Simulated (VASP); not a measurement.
# SiBBr (R3m) in VASP: single point with PBE

Aim: the single point of SiBBr with PBE.

Everything below comes from runs of VASP 6.6.1. Logs are shortened: lines on timing, memory, paths and dates and some standing lists are left out, and cuts for length are marked.

### Step 1. The cell of the first run

The structure is trigonal, space group R3m (No. 160). The conventional cell has a = 3.519 Å, b = 3.519 Å, c = 15.247 Å, α = 90.00°, β = 90.00°, γ = 120.00°. Si (site symmetry 3m) has 3 B at 2.05 Å and 1 Br at 2.50 Å within 2.7 Å. Within 2.7 Å of B (site symmetry 3m) lie 3 Si at 2.05 Å and 1 Br at 2.31 Å. Br (site symmetry 3m) has 1 B at 2.31 Å and 1 Si at 2.50 Å within 3.1 Å.

### Step 2. Single point, PBE

INCAR

```
SYSTEM = SiBBr
PREC = Accurate
ENCUT = 520
EDIFF = 1E-6
ISMEAR = 0
SIGMA = 0.1
LREAL = .False.
LASPH = .True.
NELM = 100
ALGO = Fast
ISIF = 2
LWAVE = .False.
LCHARG = .True.
GGA = PE
LELF = .True.
LVHAR = .True.
NBANDS = 14
```

KPOINTS

```
Automatic mesh
0
Gamma
  18 18 18
  0 0 0
```

POSCAR

```
SiBBr
1.0
    1.7596483924      1.0159334730      5.0822225388
   -1.7596483924      1.0159334730      5.0822225388
    0.0000000000     -2.0318669460      5.0822225388
Si B Br
1 1 1
Direct
    0.0751112577      0.0751112577      0.0751112577
    0.3904473925      0.3904473925      0.3904473925
    0.2388626397      0.2388626397      0.2388626397
```

Potentials or basis: VASP PAW PBE potentials, release 64 (Si, B, Br).

On the command line:

```sh
$ cat potpaw_PBE.64/Si/POTCAR potpaw_PBE.64/B/POTCAR potpaw_PBE.64/Br/POTCAR > POTCAR
$ mpirun -np 1 vasp_std > vasp.out
```

OUTCAR:

```text
SYSTEM = SiBBr
   PREC = Accurate
   ENCUT = 520
   EDIFF = 1E-6
   ISMEAR = 0
   LREAL = .False.
   LASPH = .True.
   NELM = 100
   ISIF = 2
   GGA = PE

 ion  position               nearest neighbor table
   1  0.075  0.075  0.075-   2 2.05   2 2.05   2 2.05   3 2.50
   2  0.390  0.390  0.390-   1 2.05   1 2.05   1 2.05   3 2.31
   3  0.239  0.239  0.239-   2 2.31   1 2.50

  LATTYP: Found a trigonal (rhomboedric) cell.
 ALAT       =     5.4733416868
 COS(alpha) =     0.7932827742

  Lattice vectors:

 A1 = (   1.7596483924,   1.0159334730,   5.0822225388)
 A2 = (  -1.7596483924,   1.0159334730,   5.0822225388)
 A3 = (   0.0000000000,  -2.0318669460,   5.0822225388)

Analysis of symmetry for initial positions (statically):
=====================================================================
 Subroutine PRICEL returns:
 Original cell was already a primitive cell.

 Routine SETGRP: Setting up the symmetry group for a
 trigonal (rhombohedral) supercell.

 Subroutine GETGRP returns: Found  6 space group operations
 (whereof  6 operations were pure point group operations)
 out of a pool of 12 trial point group operations.

The static configuration has the point symmetry C_3v.

Analysis of symmetry for dynamics (positions and initial velocities):
=====================================================================
 Subroutine PRICEL returns:
 Original cell was already a primitive cell.

 Routine SETGRP: Setting up the symmetry group for a
 trigonal (rhombohedral) supercell.

 Subroutine GETGRP returns: Found  6 space group operations
 (whereof  6 operations were pure point group operations)
 out of a pool of 12 trial point group operations.

The dynamic configuration has the point symmetry C_3v.

 Subroutine INISYM returns: Found  6 space group operations
 (whereof  6 operations are pure point group operations),
 and found     1 'primitive' translations

----------------------------------------------------------------------------------------

                                     Primitive cell

  volume of cell :      54.5125

  direct lattice vectors                    reciprocal lattice vectors
     1.759648392  1.015933473  5.082222539     0.284147675  0.164052737  0.065588103
    -1.759648392  1.015933473  5.082222539    -0.284147675  0.164052737  0.065588103
     0.000000000 -2.031866946  5.082222539     0.000000000 -0.328105474  0.065588103

  length of vectors
     5.473341687  5.473341687  5.473341687     0.334596774  0.334596774  0.334596774

  position of ions in fractional coordinates (direct lattice)
     0.075111258  0.075111258  0.075111258
     0.390447393  0.390447393  0.390447393
     0.238862640  0.238862640  0.238862640

  ion indices of the primitive-cell ions
   primitive index   ion index
                 1           1
                 2           2
                 3           3

----------------------------------------------------------------------------------------

 KPOINTS: Automatic mesh

Automatic generation of k-mesh.
 Grid dimensions read from file:
 generate k-points for:   18   18   18

 Generating k-lattice:

  Cartesian coordinates                     Fractional coordinates (reciprocal lattice)
     0.015785982  0.009114041  0.003643783     0.055555556  0.000000000  0.000000000
    -0.015785982  0.009114041  0.003643783     0.000000000  0.055555556  0.000000000
     0.000000000 -0.018228082  0.003643783     0.000000000  0.000000000  0.055555556

  Length of vectors
     0.018588710  0.018588710  0.018588710

  Shift w.r.t. Gamma in fractional coordinates (k-lattice)
     0.000000000  0.000000000  0.000000000

 Subroutine IBZKPT returns following result:
 ===========================================

 Found    580 irreducible k-points:

 Following reciprocal coordinates:
            Coordinates               Weight
  0.000000  0.000000  0.000000      1.000000
  0.055556  0.000000  0.000000      6.000000
  0.111111  0.000000  0.000000      6.000000
  0.166667  0.000000  0.000000      6.000000
  0.222222  0.000000  0.000000      6.000000
  0.277778 -0.000000 -0.000000      6.000000
[... 16 lines left out ...]
 -0.277778  0.055556 -0.000000     12.000000
 -0.222222  0.055556  0.000000     12.000000
 [... further k-points ...]
   k-points           NKPTS =    580   k-points in BZ     NKDIM =    580   number of bands    NBANDS=     14
   number of dos      NEDOS =    301   number of ions     NIONS =      3
   total plane-waves  NPLWV =  74088
   dimension x,y,z NGX =    42 NGY =   42 NGZ =   42
   dimension x,y,z NGXF=    84 NGYF=   84 NGZF=   84
   ions per type =               1   1   1
   NGX,Y,Z   is equivalent  to a cutoff of  12.76, 12.76, 12.76 a.u.
   NGXF,Y,Z  is equivalent  to a cutoff of  25.51, 25.51, 25.51 a.u.
 SYSTEM =  SiBBr
   PREC   = accura    normal or accurate (medium, high low for compatibility)
   ISTART =      0    job   : 0-new  1-cont  2-samecut
   ICHARG =      2    charge: 1-file 2-atom 10-const
   ISPIN  =      1    spin polarized calculation?
   LNONCOLLINEAR =      F non collinear calculations
   LSORBIT =      F    spin-orbit coupling
   LASPH  =      T    aspherical Exc in radial PAW
   ENCUT  =  520.0 eV  38.22 Ry    6.18 a.u.  10.18 10.18 10.18*2*pi/ulx,y,z
   NELM   =    100;   NELMIN=  2; NELMDL= -5     # of ELM steps
   EDIFF  = 0.1E-05   stopping-criterion for ELM
   LREAL  =      F    real-space projection
   EDIFFG = 0.1E-04   stopping-criterion for IOM
   NSW    =      0    number of steps for IOM
   IBRION =     -1    ionic relax: 0-MD 1-quasi-New 2-CG
   NFREE  =      0    steps in history (QN), initial steepest desc. (CG)
   ISIF   =      2    stress and relaxation
   ISYM   =      2    0-nonsym 1-usesym 2-fastsym
   POTIM  = 0.5000    time-step for ionic-motion
   TEBEG  =    0.0;   TEEND  =   0.0 temperature during run
   PSTRESS=    0.0 pullay stress
   NELECT =      14.0000    total number of electrons
   NUPDOWN=      -1.0000    fix difference up-down
   EMIN   =  10.00;   EMAX   =-10.00  energy-range for DOS
   EFERMI =   0.00;   METHOD = LEGACY
   ISMEAR =     0;   SIGMA  =   0.10  broadening in eV -4-tet -1-fermi 0-gaus
   EFERMI_NEDOS =   21; number of points for ismear=-14 and -15
   IALGO  =     68    algorithm
   IMIX   =      4    mixing-type and parameters
     AMIX     =   0.40;   BMIX     =  1.00
     AMIX_MAG =   1.60;   BMIX_MAG =  1.00
  volume/ion in A,a.u.               =      18.17       122.62
  Fermi-wavevector in a.u.,A,eV,Ry     =   1.040604  1.966456 14.733159  1.082857
  Thomas-Fermi vector in A             =   2.175187
   LORBIT       =      0    0 simple, 1 ext, 2 COOP (PROOUT), +10 PAW based schemes
   GGA     = PE    functional components
   LHFCALC =     F    Hartree Fock is set to
   AEXX    =    0.0000 exact exchange contribution
   IVDW    =     0    specifies the selected vdW correction
   LEPSILON=     F    determine dielectric tensor
   LRPA    =     F    only Hartree local field effects (RPA)
 non-spin polarized calculation
 RMM-DIIS sequential band-by-band and
 Gauss-broadening in eV      SIGMA  =   0.10
  energy-cutoff  :      520.00
  volume of cell :       54.51
 maximum number of plane-waves:      1504
 NGX is ok and might be reduce to    42
   NGX = 21   NGY = 21   NGZ = 21

 number of electron      14.0000000 magnetization

 Free energy of the ion-electron system (eV)
  ---------------------------------------------------
  ext. energy  EPLUGINS =         0.00000000
  ---------------------------------------------------
  free energy    TOTEN  =       -13.16462957 eV

  energy without entropy =      -13.16082191  energy(sigma->0) =      -13.16272574

 E-fermi :   4.1380     XC(G=0):  -9.5727

 val. band max:        4.1354074539   @ k =  -0.4444   0.3889   0.3889
 cond. band min:       4.1387796617   @ k =   0.5000   0.5000   0.2778
 fundamental gap:      0.0033722078
 Fermi energy:         4.1379634735

 k-point     1 :       0.0000    0.0000    0.0000
  band No.  band energies     occupation
      1     -11.8548      2.00000
      2      -5.7328      2.00000
      3      -2.7549      2.00000
      4       2.8720      2.00000
      5       2.8720      2.00000
      6       3.8853      1.99965
      7       3.8853      1.99965
      8       6.8565      0.00000
      9       9.0123      0.00000
     10       9.5294      0.00000
     11       9.5294      0.00000
     12      10.3344      0.00000
     13      12.2756      0.00000
     14      15.2933      0.00000

 k-point     2 :       0.0556    0.0000    0.0000
  band No.  band energies     occupation
      1     -11.8347      2.00000
      2      -5.7049      2.00000
      3      -2.7202      2.00000
      4       2.6857      2.00000
      5       2.8387      2.00000
      6       3.6855      2.00000
      7       3.8223      1.99999
      8       6.9594      0.00000
      9       9.0859      0.00000
     10       9.4755      0.00000
     11       9.6734      0.00000
     12      10.4227      0.00000
     13      12.3265      0.00000
     14      14.3485      0.00000

 k-point     3 :       0.1111    0.0000    0.0000
  band No.  band energies     occupation
      1     -11.7760      2.00000
      2      -5.6208      2.00000
      3      -2.6201      2.00000
      4       2.1741      2.00000
      5       2.7455      2.00000
      6       3.2268      2.00000
      7       3.6526      2.00000
      8       7.1106      0.00000
      9       9.2214      0.00000
     10       9.3518      0.00000
     11      10.0835      0.00000
     12      10.6891      0.00000
     13      12.4629      0.00000
     14      13.7780      0.00000
[... 324 lines left out ...]
 k-point    23 :      -0.2778    0.0556   -0.0000
  band No.  band energies     occupation
      1     -11.3638      2.00000
      2      -4.7725      2.00000
      3      -2.2204      2.00000
      4      -0.3315      2.00000
      5       1.3830      2.00000
      6       2.1379      2.00000
      7       2.7456      2.00000
      8       6.8088      0.00000
      9       8.1677      0.00000
     10       9.3801      0.00000
     11      11.0090      0.00000
     12      12.2601      0.00000
     13      13.1991      0.00000
     14      13.8160      0.00000

 k-point    24 :      -0.2222    0.0556    0.0000
  band No.  band energies     occupation
      1     -11.4943      2.00000
      2      -5.0690      2.00000
      3      -2.3053      2.00000
      4       0.3675      2.00000
      5       1.6980      2.00000
      6       2.3507      2.00000
      7       2.9793      2.00000
      8       7.0753      0.00000
      9       8.6955      0.00000
     10       9.3358      0.00000
     11      11.2352      0.00000
     12      11.6953      0.00000
     13      12.6755      0.00000
     14      13.8038      0.00000

 [... further k-points ...]

------------------------ aborting loop because EDIFF is reached ----------------------------------------

  FORCE on cell =-STRESS in cart. coord.  units (eV):
  Direction    XX          YY          ZZ          XY          YZ          ZX
  --------------------------------------------------------------------------------------
  -------------------------------------------------------------------------------------
  Total        0.0042609      0.0042609      0.0119129      0.0000000      0.0000000      0.0000000
  in kB        0.1252315      0.1252315      0.3501311      0.0000000      0.0000000      0.0000000
  external PRESSURE =       0.2001981 kB  Pullay stress =       0.0000000 kB

 VOLUME and BASIS-vectors are now :
 -----------------------------------------------------------------------------
  energy-cutoff  :      520.00
  volume of cell :       54.51
      direct lattice vectors                 reciprocal lattice vectors
     1.759648392  1.015933473  5.082222539     0.284147675  0.164052737  0.065588103
    -1.759648392  1.015933473  5.082222539    -0.284147675  0.164052737  0.065588103
     0.000000000 -2.031866946  5.082222539     0.000000000 -0.328105474  0.065588103

 POSITION                                       TOTAL-FORCE (eV/Angst)
 -----------------------------------------------------------------------------------
      0.00000      0.00000      1.14520         0.000000      0.000000      0.000487
      0.00000      0.00000      5.95302         0.000000      0.000000      0.002869
      0.00000      0.00000      3.64186         0.000000     -0.000000     -0.003355
 -----------------------------------------------------------------------------------
    total drift:                                0.000000      0.000000     -0.000083

  FREE ENERGIE OF THE ION-ELECTRON SYSTEM (eV)
  ---------------------------------------------------
  free  energy   TOTEN  =       -13.1646295652 eV

  energy  without entropy=      -13.1608219144  energy(sigma->0) =      -13.16272574
```

Wall time 7.4 min (1 thread of Intel Xeon 6975P-C (Granite Rapids), shared host); peak memory 0.65 GiB.

Results:

```
Free energy            : -13.1646 eV
Pressure               : 0.0 GPa
Largest force          : 0.003 eV/Å
Band gap on the k mesh : zero (bands 7 and 8 overlap by 0.78 eV)
```

Forces in eV/Å, atoms in the order of the input:
```
Si   0.000  0.000  0.000
B    0.000  0.000  0.003
Br   0.000  0.000 -0.003
```
